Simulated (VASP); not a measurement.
A run of VASP 6.6.1:

Contents of INCAR:

```
SYSTEM = WC2
  PREC = Accurate
  ENCUT = 520
  EDIFF = 1E-6
  ISMEAR = 0
  SIGMA = 0.1
  LREAL = .False.
  LASPH = .True.
  NELM = 80
  ALGO = Normal
  ISIF = 2
  LWAVE = .False.
  LCHARG = .False.
  GGA = PE
  NBANDS = 18
```

KPOINTS

```
Automatic mesh
0
Gamma
  10 10 10
  0 0 0
```

File POSCAR:

```
WC2
1.0
   -1.5283252602      1.5283252602      2.9778659752
    1.5283252602     -1.5283252602      2.9778659752
    1.5283252602      1.5283252602     -2.9778659752
C W
2 1
Direct
    0.3798873253      0.3798873253      0.0000000000
    0.6201126747      0.6201126747      0.0000000000
    0.0000000000      0.0000000000      0.0000000000
```

Potentials or basis: VASP PAW PBE potentials, release 64 (C, W_sv).

Launch:

```sh
$ cat potpaw_PBE.64/C/POTCAR potpaw_PBE.64/W_sv/POTCAR > POTCAR
$ mpirun -np 1 vasp_std > vasp.out
```

Hardware: 1 thread of Intel(R) Xeon(R) Platinum 8488C (Sapphire Rapids) (shared host).

Task: How long does it take, and how much memory?

Result: Wall time 88 s on 1 thread of Intel(R) Xeon(R) Platinum 8488C (Sapphire Rapids), on a shared host, peak memory 0.19 GiB. Counts: scf iterations 13, k points 102.
